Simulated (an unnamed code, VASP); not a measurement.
Two plane-wave programs on BaGaSiCl

```xyz
4
Lattice="4.2041 0.0000 0.0000 0.0000 4.2041 0.0000 0.0000 0.0000 6.7508" Properties=species:S:1:pos:R:3 pbc="T T T"
Ba    0.0000    0.0000    3.3754
Ga    2.1020    2.1020    0.0000
Si    0.0000    0.0000    0.0000
Cl    2.1020    2.1020    3.3754
```

Alike in both runs: functional PBE; k mesh 3 × 3 × 3; occupations gaussian, width 0.15 eV; no spin polarisation.

The unnamed code relaxed the structure, and its values are those at the end. VASP's run is a single point on that final structure, the one shown.

```csv
,VASP,unnamed code
version,VASP 6.6.1,unnamed code
potentials or method,"VASP PAW PBE potentials, release 64 (Ba_sv, Ga_d, Si, Cl)","scalar-relativistic, plane waves, PAW"
plane-wave cutoff (eV),500,420
valence electrons in the cell,34,34
```

|  | VASP | unnamed code | unnamed code less VASP |
| --- | --- | --- | --- |
| gap on the k mesh at the Fermi level (eV) | none | none | - |
| pressure (GPa) | 0.5 | 0.1 | -0.39 |

A gap of «none» marks a metal or a gap that the smearing closes.

The k mesh is coarse, so the values compare programs but aren't converged. Neither program's run includes spin-orbit coupling.

Time and hardware:

|  | unnamed code | VASP |
| --- | --- | --- |
| wall time | 43 s | not given |
| run on | 1 thread | 1 core |
| processor | Arm Neoverse N1 | AMD EPYC 7R13 |
| launch command | `dft run input.yaml --threads 1 --pin off --max-ram 2560MiB --backend cpu --events-out ev --progress --plain --runs-dir out` | `mpirun -np 1 vasp_std > vasp.out` |

Each time is that of a single run on a shared host, so it is rough. The unnamed code's time covers its whole relaxation, of 13 steps. The unnamed code was a development build.
